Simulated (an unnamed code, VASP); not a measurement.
**Two plane-wave programs on B**

The input INCAR:

```
SYSTEM = B
  ALGO = Normal
  EDIFF = 1E-6
  ENCUT = 520
  GGA = PE
  ISIF = 2
  ISMEAR = 0
  LASPH = .TRUE.
  LCHARG = .FALSE.
  LREAL = .FALSE.
  LWAVE = .FALSE.
  NBANDS = 10
  NELM = 80
  PREC = Accurate
  SIGMA = 0.1
```

The input KPOINTS:

```
k-points
0
G
  21 21 10
  0 0 0
```

The input POSCAR:

```
B
1.0
    2.4792528724      0.0000000000      0.0000000000
   -1.2396264362      2.1470959699      0.0000000000
    0.0000000000      0.0000000000      4.0949245166
B
2
Direct
    0.3333333300      0.6666666700      0.2500000000
    0.6666666700      0.3333333300      0.7500000000
```

Input for the unnamed code:

```yaml
crystal:
  lattice:
    - [2.4792528724, 0.0, 0.0]
    - [-1.2396264362, 2.1470959699, 0.0]
    - [0.0, 0.0, 4.0949245166]
  atoms:
    - { symbol: B, position: [0.33333333, 0.66666667, 0.25] }
    - { symbol: B, position: [0.66666667, 0.33333333, 0.75] }
basis:
  ecutwfc: 420
kpoints:
  mp_grid: { grid: [21, 21, 10] }
hamiltonian:
  xc: pbe
scf:
  occupations: { method: gaussian, width: 0.1 }
output:
  forces: true
  stress: true
  eigenvalues: true
  populations: true
```

Alike in both runs: task single point; functional PBE; k mesh 21 × 21 × 10; occupations gaussian, width 0.1 eV; no spin polarisation.

```csv
,VASP,unnamed code
version,VASP 6.6.1,unnamed code
potentials or method,"VASP PAW PBE potentials, release 64 (B)","scalar-relativistic, plane waves, PAW"
plane-wave cutoff (eV),520,420
valence electrons in the cell,6,6
```

|  | VASP | unnamed code | unnamed code less VASP |
| --- | --- | --- | --- |
| gap on the k mesh at the Fermi level (eV) | none | none | - |
| pressure (GPa) | -38.8 | -38.8 | +0.05 |
| traceless stress, the component that is largest in VASP (GPa) | 2.61 | 2.60 | -0.011 |

A gap of «none» marks a metal or a gap that the smearing closes. Both programs put the cell under strong tension, so it lies far from rest at this level.

Noted on VASP's run: the cell as given lies far from equilibrium.
